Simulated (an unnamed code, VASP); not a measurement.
**PtS2 in VASP and in the unnamed code**

The input INCAR:

```
PREC = Accurate ; ENCUT = 500
EDIFF = 1E-6 ; ISMEAR = 0
SIGMA = 0.03 ; LREAL = False
LASPH = True ; NELM = 120
ALGO = Normal ; ISIF = 2
LWAVE = False ; LCHARG = True
GGA = PE ; IVDW = 12
LELF = True ; LVHAR = True
NBANDS = 18 ; GGA_COMPAT = False
```

The input KPOINTS:

```
Automatic mesh
0
Gamma
  12 12 8
```

POSCAR

```
PtS2
1.0
    3.5832742325      0.0000000000      0.0000000000
   -1.7916371163      3.1032065141      0.0000000000
    0.0000000000      0.0000000000      4.6628322088
Pt S
1 2
Direct
    0.0000000000      0.0000000000      0.0000000000
    0.3237331750      0.6666666667      0.2587415406
    0.6762668250      0.3333333333      0.7412584594
```

Input for the unnamed code:

```yaml
crystal:
  lattice:
    - [3.5832742325, 0.0, 0.0]
    - [-1.7916371163, 3.1032065141, 0.0]
    - [0.0, 0.0, 4.6628322088]
  atoms:
    - { symbol: Pt, position: [0.0, 0.0, 0.0] }
    - { symbol: S, position: [0.323733175, 0.6666666667, 0.2587415406] }
    - { symbol: S, position: [0.676266825, 0.3333333333, 0.7412584594] }
basis:
  ecutwfc: 420
kpoints:
  mp_grid: { grid: [12, 12, 8] }
hamiltonian:
  xc: pbe
  pseudopotentials: { kind: paw, paw: { folder: soft_1 } }
  dispersion: d3bj
scf:
  occupations: { method: gaussian, width: 0.03 }
output:
  forces: true
  stress: true
  eigenvalues: true
```

Change from the starting cell: mode 4 frozen in at -0.034 Å and mode 6 at +0.000 Å (largest displacements).

Alike in both runs: task single point; functional PBE; dispersion D3(BJ); k mesh 12 × 12 × 8; occupations gaussian, width 0.03 eV; no spin polarisation.

|  | VASP | unnamed code |
| --- | --- | --- |
| version | VASP 6.6.1 | unnamed code |
| potentials or method | VASP PAW PBE potentials, release 64 (Pt, S) | scalar-relativistic, plane waves, PAW |
| plane-wave cutoff (eV) | 500 | 420 |
| valence electrons in the cell | 22 | 30 |

VASP gave:

- gap on the k mesh at the Fermi level (eV): none
- pressure (GPa): -0.3
- traceless stress, the component that is largest in VASP (GPa): 2.09
- rms of the force components (eV/Å): 0.164

Q: Estimate the unnamed code's values.

A: gap on the k mesh at the Fermi level (eV): none; pressure (GPa): 0.1; traceless stress, the component that is largest in VASP (GPa): 2.11; rms of the force components (eV/Å): 0.165.

Atom by atom the forces differ by 0.020 eV/Å (rms over components). A gap of «none» marks a metal or a gap that the smearing closes. VASP's potentials hold 22 valence electrons a cell and the unnamed code's 30, so a difference there can come from the potentials and not from the codes.

Spin-orbit coupling is off throughout.

How long it took:

|  | VASP | unnamed code |
| --- | --- | --- |
| wall time | not given | 9.8 s |
| run on | 1 core | 1 thread |
| processor | virtual AMD Turin | AMD EPYC 9R45 (Zen 5) |
| launch command | `mpirun -np 1 vasp_std > vasp.out` | `dft run input.yaml --threads 1 --pin off --max-ram 2048MiB --backend cpu --events-out ev --progress --plain --runs-dir out` |

Each run was timed once on a host shared with other jobs, which can slow it. A run may also have computed things that aren't shown. The unnamed code was a development build. These times show the scale of the cost.
